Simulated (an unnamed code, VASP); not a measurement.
## AlP in VASP and in the unnamed code

```xyz
2
Lattice="0.0000 2.7255 2.7255 2.7255 0.0000 2.7255 2.7255 2.7255 0.0000" Properties=species:S:1:pos:R:3 pbc="T T T"
Al    0.0000    0.0000    0.0000
P     4.0882    4.0882    4.0882
```

Alike in both runs: task single point; functional PBE; k mesh 12 × 12 × 12; occupations fermi-dirac, width 0.03 eV; no spin polarisation.

|  | VASP | unnamed code |
| --- | --- | --- |
| version | VASP 6.6.1 | unnamed code |
| potentials or method | VASP PAW PBE potentials, release 64 (Al, P), cutoff 500 eV | all-electron LAPW, scalar-relativistic |

|  | VASP | unnamed code | unnamed code less VASP |
| --- | --- | --- | --- |
| gap on the k mesh at the Fermi level (eV) | 1.57 | 1.57 | +0.002 |
| pressure (GPa) | 2.6 | 2.7 | +0.05 |

The unnamed code ran all-electron here, and VASP with PAW potentials.
